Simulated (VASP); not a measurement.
# GaAs2 (P6/mmm) in VASP: a series of runs

Runs on GaAs2. Level: PBE. Tasks: single point.

All numbers are computed with VASP 6.6.1; they aren't measurements. Logs are shortened: lines on timing, memory, paths and dates and some standing lists are left out, and cuts for length are marked.

## Step 1: The cell of the first run

It takes space group P6/mmm (No. 191, hexagonal). Conventional cell: a = 2.943 Å, b = 2.943 Å, c = 7.994 Å, α = 90.00°, β = 90.00°, γ = 120.00°. Ga (site symmetry 6/mmm) has 2 As at 2.69 Å and 6 Ga at 2.94 Å within 3.5 Å. As (site symmetry 6mm) has 7 As at 2.61 to 2.94 Å and 1 Ga at 2.69 Å within 3.4 Å.

The cell was generated, and may not be a known phase.

## Step 2: Single point, PBE

Input file INCAR:

```
PREC     = Accurate       # precision mode
ENCUT    = 500            # plane-wave cutoff, eV
EDIFF    = 1E-6           # SCF threshold, eV
ISMEAR   = 0              # smearing method
SIGMA    = 0.2            # smearing width, eV
LREAL    = F              # projectors in reciprocal space
LASPH    = T              # aspherical terms in the spheres
NELM     = 120            # most SCF steps
ALGO     = Normal         # electronic algorithm
ISIF     = 2              # what is computed and relaxed
LWAVE    = F              # write WAVECAR
LCHARG   = T              # write CHGCAR
GGA      = PE             # functional
LELF     = T              # ELF
LVHAR    = T            
NBANDS   = 18             # bands
GGA_COMPAT= F
```

Input file KPOINTS:

```
regular mesh
0
Gamma
  6 6 3
```

Input file POSCAR:

```
GaAs2
1.0
    2.9431590516      0.0000000000      0.0000000000
   -1.4715795258      2.5488505061      0.0000000000
    0.0000000000      0.0000000000      7.9937717701
Ga As
1 2
Direct
    0.0000000000      0.0000000000      0.0000000000
    0.0000000000      0.0000000000      0.6632300500
    0.0000000000      0.0000000000      0.3367699500
```

Potentials or basis: VASP PAW PBE potentials, release 64 (Ga_d, As).

Launch:

```bash
> cat potpaw_PBE.64/Ga_d/POTCAR potpaw_PBE.64/As/POTCAR > POTCAR
> mpirun -np 1 vasp_std > vasp.out
```

OUTCAR:

```text
PREC = Accurate
   ENCUT = 500
   EDIFF = 1E-6
   ISMEAR = 0
   LREAL = F
   LASPH = T
   NELM = 120
   ISIF = 2
   GGA = PE

 ion  position               nearest neighbor table
   1  0.000  0.000  0.000-   2 2.69   3 2.69
   2  0.000  0.000  0.663-   3 2.61   1 2.69
   3  0.000  0.000  0.337-   2 2.61   1 2.69

  LATTYP: Found a hexagonal cell.
 ALAT       =     2.9431590516
 C/A-ratio  =     2.7160515725

  Lattice vectors:

 A1 = (   2.9431590516,   0.0000000000,   0.0000000000)
 A2 = (  -1.4715795258,   2.5488505061,   0.0000000000)
 A3 = (   0.0000000000,   0.0000000000,   7.9937717701)

Analysis of symmetry for initial positions (statically):
=====================================================================
 Subroutine PRICEL returns:
 Original cell was already a primitive cell.

 Routine SETGRP: Setting up the symmetry group for a
 hexagonal supercell.

 Subroutine GETGRP returns: Found 24 space group operations
 (whereof 24 operations were pure point group operations)
 out of a pool of 24 trial point group operations.

The static configuration has the point symmetry D_6h.

Analysis of symmetry for dynamics (positions and initial velocities):
=====================================================================
 Subroutine PRICEL returns:
 Original cell was already a primitive cell.

 Routine SETGRP: Setting up the symmetry group for a
 hexagonal supercell.

 Subroutine GETGRP returns: Found 24 space group operations
 (whereof 24 operations were pure point group operations)
 out of a pool of 24 trial point group operations.

The dynamic configuration has the point symmetry D_6h.

 Subroutine INISYM returns: Found 24 space group operations
 (whereof 24 operations are pure point group operations),
 and found     1 'primitive' translations

----------------------------------------------------------------------------------------

                                     Primitive cell

  volume of cell :      59.9667

  direct lattice vectors                    reciprocal lattice vectors
     2.943159052  0.000000000  0.000000000     0.339770968  0.196166860  0.000000000
    -1.471579526  2.548850506  0.000000000     0.000000000  0.392333720  0.000000000
     0.000000000  0.000000000  7.993771770     0.000000000  0.000000000  0.125097392

  length of vectors
     2.943159052  2.943159052  7.993771770     0.392333720  0.392333720  0.125097392

  position of ions in fractional coordinates (direct lattice)
     0.000000000  0.000000000  0.000000000
     0.000000000  0.000000000  0.663230050
     0.000000000  0.000000000  0.336769950

  ion indices of the primitive-cell ions
   primitive index   ion index
                 1           1
                 2           2
                 3           3

----------------------------------------------------------------------------------------

 KPOINTS: regular mesh

Automatic generation of k-mesh.
 Grid dimensions read from file:
 generate k-points for:    6    6    3

 Generating k-lattice:

  Cartesian coordinates                     Fractional coordinates (reciprocal lattice)
     0.056628495  0.032694477  0.000000000     0.166666667  0.000000000  0.000000000
     0.000000000  0.065388953  0.000000000     0.000000000  0.166666667  0.000000000
     0.000000000  0.000000000  0.041699131     0.000000000  0.000000000  0.333333333

  Length of vectors
     0.065388953  0.065388953  0.041699131

  Shift w.r.t. Gamma in fractional coordinates (k-lattice)
     0.000000000  0.000000000  0.000000000

 Subroutine IBZKPT returns following result:
 ===========================================

 Found     14 irreducible k-points:

 Following reciprocal coordinates:
            Coordinates               Weight
  0.000000  0.000000  0.000000      1.000000
  0.166667 -0.000000  0.000000      6.000000
  0.333333 -0.000000  0.000000      6.000000
  0.500000 -0.000000  0.000000      3.000000
  0.166667  0.166667  0.000000      6.000000
  0.333333  0.166667  0.000000     12.000000
  0.333333  0.333333  0.000000      2.000000
  0.000000  0.000000  0.333333      2.000000
  0.166667 -0.000000  0.333333     12.000000
  0.333333 -0.000000  0.333333     12.000000
  0.500000 -0.000000  0.333333      6.000000
  0.166667  0.166667  0.333333     12.000000
  0.333333  0.166667  0.333333     24.000000
  0.333333  0.333333  0.333333      4.000000
   k-points           NKPTS =     14   k-points in BZ     NKDIM =     14   number of bands    NBANDS=     18
   number of dos      NEDOS =    301   number of ions     NIONS =      3
   total plane-waves  NPLWV =  34560
   dimension x,y,z NGX =    24 NGY =   24 NGZ =   60
   dimension x,y,z NGXF=    48 NGYF=   48 NGZF=  120
   ions per type =               1   2
   NGX,Y,Z   is equivalent  to a cutoff of  13.56, 13.56, 12.48 a.u.
   NGXF,Y,Z  is equivalent  to a cutoff of  27.11, 27.11, 24.96 a.u.
 SYSTEM =  unknown system
   PREC   = accura    normal or accurate (medium, high low for compatibility)
   ISTART =      0    job   : 0-new  1-cont  2-samecut
   ICHARG =      2    charge: 1-file 2-atom 10-const
   ISPIN  =      1    spin polarized calculation?
   LNONCOLLINEAR =      F non collinear calculations
   LSORBIT =      F    spin-orbit coupling
   LASPH  =      T    aspherical Exc in radial PAW
   ENCUT  =  500.0 eV  36.75 Ry    6.06 a.u.   5.37  5.37 14.57*2*pi/ulx,y,z
   NELM   =    120;   NELMIN=  2; NELMDL= -5     # of ELM steps
   EDIFF  = 0.1E-05   stopping-criterion for ELM
   LREAL  =      F    real-space projection
[... 7 lines left out ...]
   TEBEG  =    0.0;   TEEND  =   0.0 temperature during run
   PSTRESS=    0.0 pullay stress
   NELECT =      23.0000    total number of electrons
   NUPDOWN=      -1.0000    fix difference up-down
   EMIN   =  10.00;   EMAX   =-10.00  energy-range for DOS
   EFERMI =   0.00;   METHOD = LEGACY
   ISMEAR =     0;   SIGMA  =   0.20  broadening in eV -4-tet -1-fermi 0-gaus
   EFERMI_NEDOS =   21; number of points for ismear=-14 and -15
   IALGO  =     38    algorithm
   IMIX   =      4    mixing-type and parameters
     AMIX     =   0.40;   BMIX     =  1.00
     AMIX_MAG =   1.60;   BMIX_MAG =  1.00
  volume/ion in A,a.u.               =      19.99       134.89
  Fermi-wavevector in a.u.,A,eV,Ry     =   1.189454  2.247741 19.249520  1.414800
  Thomas-Fermi vector in A             =   2.325561
   LORBIT       =      0    0 simple, 1 ext, 2 COOP (PROOUT), +10 PAW based schemes
   GGA     = PE    functional components
   LHFCALC =     F    Hartree Fock is set to
   AEXX    =    0.0000 exact exchange contribution
   IVDW    =     0    specifies the selected vdW correction
   LEPSILON=     F    determine dielectric tensor
   LRPA    =     F    only Hartree local field effects (RPA)
 non-spin polarized calculation
 Gauss-broadening in eV      SIGMA  =   0.20
  energy-cutoff  :      500.00
  volume of cell :       59.97
 maximum number of plane-waves:      1565
 NGX is ok and might be reduce to    24
   NGX = 11   NGY = 11   NGZ = 29

 number of electron      22.9999999 magnetization

 Free energy of the ion-electron system (eV)
  ---------------------------------------------------
  ext. energy  EPLUGINS =         0.00000000
  ---------------------------------------------------
  free energy    TOTEN  =       -11.53076361 eV

  energy without entropy =      -11.47901324  energy(sigma->0) =      -11.50488842

 E-fermi :   5.7656     XC(G=0): -10.5393

 val. band max:        5.7069516368   @ k =   0.3333   0.1667   0.3333
 cond. band min:       5.8998983248   @ k =   0.5000  -0.0000   0.0000
 fundamental gap:      0.1929466880
 Fermi energy:         5.7655608203

 k-point     1 :       0.0000    0.0000    0.0000
  band No.  band energies     occupation
      1      -9.4087      2.00000
      2      -9.2156      2.00000
      3      -9.2156      2.00000
      4      -9.0932      2.00000
      5      -9.0932      2.00000
      6      -8.7793      2.00000
[... 10 lines left out ...]
     17      17.2626      0.00000
     18      17.2628      0.00000

 k-point     2 :       0.1667   -0.0000    0.0000
  band No.  band energies     occupation
      1      -9.3370      2.00000
      2      -9.2293      2.00000
      3      -9.1617      2.00000
      4      -9.1335      2.00000
      5      -9.1009      2.00000
      6      -8.2370      2.00000
[... 10 lines left out ...]
     17      14.8959      0.00000
     18      15.5545      0.00000

 k-point     3 :       0.3333   -0.0000    0.0000
  band No.  band energies     occupation
      1      -9.3213      2.00000
      2      -9.2065      2.00000
      3      -9.1873      2.00000
      4      -9.1163      2.00000
      5      -9.0518      2.00000
      6      -6.6348      2.00000
[... 10 lines left out ...]
     17      13.3455      0.00000
     18      13.5222      0.00000

 k-point     4 :       0.5000   -0.0000    0.0000
  band No.  band energies     occupation
      1      -9.3438      2.00000
      2      -9.2405      2.00000
      3      -9.1466      2.00000
      4      -9.1239      2.00000
      5      -8.9956      2.00000
      6      -5.1285      2.00000
[... 10 lines left out ...]
     17      11.6792      0.00000
     18      12.3106      0.00000

 k-point     5 :       0.1667    0.1667    0.0000
  band No.  band energies     occupation
      1      -9.2679      2.00000
      2      -9.2414      2.00000
      3      -9.1820      2.00000
      4      -9.1195      2.00000
      5      -9.0907      2.00000
      6      -7.1452      2.00000
[... 10 lines left out ...]
     17      13.5124      0.00000
     18      15.0927      0.00000

 k-point     6 :       0.3333    0.1667    0.0000
  band No.  band energies     occupation
      1      -9.2758      2.00000
      2      -9.2214      2.00000
      3      -9.1683      2.00000
      4      -9.1434      2.00000
      5      -9.0450      2.00000
      6      -5.3245      2.00000
[... 10 lines left out ...]
     17      12.0760      0.00000
     18      12.7174      0.00000

 k-point     7 :       0.3333    0.3333    0.0000
  band No.  band energies     occupation
      1      -9.1928      2.00000
      2      -9.1928      2.00000
      3      -9.1757      2.00000
      4      -9.1404      2.00000
      5      -9.1404      2.00000
      6      -4.4170      2.00000
[... 10 lines left out ...]
     17      12.8292      0.00000
     18      12.8292      0.00000

 k-point     8 :       0.0000    0.0000    0.3333
  band No.  band energies     occupation
      1      -9.3682      2.00000
      2      -9.2156      2.00000
      3      -9.2156      2.00000
      4      -9.0932      2.00000
      5      -9.0932      2.00000
      6      -8.7945      2.00000
[... 10 lines left out ...]
     17      17.4788      0.00000
     18      17.4790      0.00000

 k-point     9 :       0.1667   -0.0000    0.3333
  band No.  band energies     occupation
      1      -9.3216      2.00000
      2      -9.2277      2.00000
      3      -9.1617      2.00000
      4      -9.1352      2.00000
      5      -9.1009      2.00000
      6      -8.2248      2.00000
[... 10 lines left out ...]
     17      15.0776      0.00000
     18      15.7808      0.00000

 k-point    10 :       0.3333   -0.0000    0.3333
  band No.  band energies     occupation
      1      -9.3207      2.00000
      2      -9.2070      2.00000
      3      -9.1842      2.00000
      4      -9.1163      2.00000
      5      -9.0517      2.00000
      6      -6.6148      2.00000
[... 10 lines left out ...]
     17      12.0823      0.00000
     18      13.1120      0.00000

 k-point    11 :       0.5000   -0.0000    0.3333
  band No.  band energies     occupation
      1      -9.3437      2.00000
      2      -9.2406      2.00000
      3      -9.1452      2.00000
      4      -9.1239      2.00000
      5      -8.9956      2.00000
      6      -5.1245      2.00000
[... 10 lines left out ...]
     17      12.2780      0.00000
     18      13.2333      0.00000

 k-point    12 :       0.1667    0.1667    0.3333
  band No.  band energies     occupation
      1      -9.2634      2.00000
      2      -9.2414      2.00000
      3      -9.1827      2.00000
      4      -9.1195      2.00000
      5      -9.0897      2.00000
      6      -7.1238      2.00000
[... 10 lines left out ...]
     17      11.6467      0.00000
     18      13.5465      0.00000

 k-point    13 :       0.3333    0.1667    0.3333
  band No.  band energies     occupation
      1      -9.2756      2.00000
      2      -9.2215      2.00000
      3      -9.1671      2.00000
      4      -9.1434      2.00000
      5      -9.0448      2.00000
      6      -5.3129      2.00000
[... 10 lines left out ...]
     17      10.3202      0.00000
     18      13.0322      0.00000

 k-point    14 :       0.3333    0.3333    0.3333
  band No.  band energies     occupation
      1      -9.1928      2.00000
      2      -9.1928      2.00000
      3      -9.1748      2.00000
      4      -9.1404      2.00000
      5      -9.1404      2.00000
      6      -4.4150      2.00000
[... 10 lines left out ...]
     17      11.1121      0.00000
     18      11.1121      0.00000

------------------------ aborting loop because EDIFF is reached ----------------------------------------

  FORCE on cell =-STRESS in cart. coord.  units (eV):
  Direction    XX          YY          ZZ          XY          YZ          ZX
  --------------------------------------------------------------------------------------
  -------------------------------------------------------------------------------------
  Total        0.0305504      0.0305504      0.1918157      0.0000000     -0.0000000      0.0000000
  in kB        0.8162398      0.8162398      5.1248947      0.0000000     -0.0000000      0.0000000
  external PRESSURE =       2.2524581 kB  Pullay stress =       0.0000000 kB

 VOLUME and BASIS-vectors are now :
 -----------------------------------------------------------------------------
  energy-cutoff  :      500.00
  volume of cell :       59.97
      direct lattice vectors                 reciprocal lattice vectors
     2.943159052  0.000000000  0.000000000     0.339770968  0.196166860  0.000000000
    -1.471579526  2.548850506  0.000000000     0.000000000  0.392333720  0.000000000
     0.000000000  0.000000000  7.993771770     0.000000000  0.000000000  0.125097392

 POSITION                                       TOTAL-FORCE (eV/Angst)
 -----------------------------------------------------------------------------------
      0.00000      0.00000      0.00000         0.000000      0.000000      0.000000
      0.00000      0.00000      5.30171         0.000000      0.000000      0.014079
      0.00000      0.00000      2.69206        -0.000000     -0.000000     -0.014079
 -----------------------------------------------------------------------------------
    total drift:                                0.000000     -0.000000      0.000000

  FREE ENERGIE OF THE ION-ELECTRON SYSTEM (eV)
  ---------------------------------------------------
  free  energy   TOTEN  =       -11.5307636086 eV

  energy  without entropy=      -11.4790132369  energy(sigma->0) =      -11.50488842
```

Run time: 17 s. Hardware: 1 thread of Intel Xeon 8259CL, shared host; peak memory 0.18 GiB.

Results:

```
Free energy            : -11.5308 eV
Pressure               : 0.2 GPa
Largest force          : 0.014 eV/Å
Band gap on the k mesh : zero (an odd number of electrons rules out a gap without spin polarisation)
```

Forces in eV/Å, atoms in the order of the input:
```
Ga   0.000  0.000  0.000
As   0.000  0.000  0.014
As   0.000  0.000 -0.014
```

Caveat: the k points lie up to 0.41 Å⁻¹ apart, too coarse for converged energies and pressures of a metal; an odd number of electrons without spin polarisation forces a metal; a magnetic or distorted state may lie lower.

## Step 3: Single point, PBE

This run uses another cell than the first one, of 22.57 Å³/atom.

Input file INCAR:

```
ALGO = Normal
EDIFF = 1E-6
ENCUT = 500
GGA = PE
GGA_COMPAT = False
ISIF = 2
ISMEAR = 0
LASPH = True
LCHARG = True
LELF = True
LREAL = False
LVHAR = True
LWAVE = False
NBANDS = 18
NELM = 120
PREC = Accurate
SIGMA = 0.2
```

Input file KPOINTS:

```
k-points
0
Gamma
  5 5 5
```

Input file POSCAR:

```
GaAs2
1.0
    4.5377939953      0.0000000000      0.0000000000
   -2.2688969976      3.9298448771      0.0000000000
    0.0000000000      0.0000000000      3.7962625533
Ga As
1 2
Direct
    0.0000000000      0.0000000000      0.0000000000
    0.3333333333      0.6666666667      0.5000000000
    0.6666666667      0.3333333333      0.5000000000
```

Potentials or basis: VASP PAW PBE potentials, release 64 (Ga_d, As).

Launch:

```bash
> cat potpaw_PBE.64/Ga_d/POTCAR potpaw_PBE.64/As/POTCAR > POTCAR
> mpirun -np 1 vasp_std > vasp.out
```

Wall time 19 s (1 thread of Intel Xeon 8259CL, shared host); peak memory 0.18 GiB.

It converged, with:

```
Free energy            : -11.3789 eV
Pressure               : -0.3 GPa
Band gap on the k mesh : zero (an odd number of electrons rules out a gap without spin polarisation)
```

Stress tensor (GPa, compression positive):
```
-0.22  0.00  0.00
 0.00 -0.22  0.00
 0.00  0.00 -0.39
```

Levels at points of the mesh, in eV from the Fermi level:
```csv
k point,band 9,band 10,band 11,band 12,band 13,band 14
"(0.00, 0.00, 0.00)",-3.58,-3.58,-2.09,-0.93,-0.93,3.13
```

Caveat: an odd number of electrons without spin polarisation forces a metal; a magnetic or distorted state may lie lower.

(Continued in part 2 of 2.)

The gap in the log of VASP goes by the Fermi energy; the results here count the filled bands.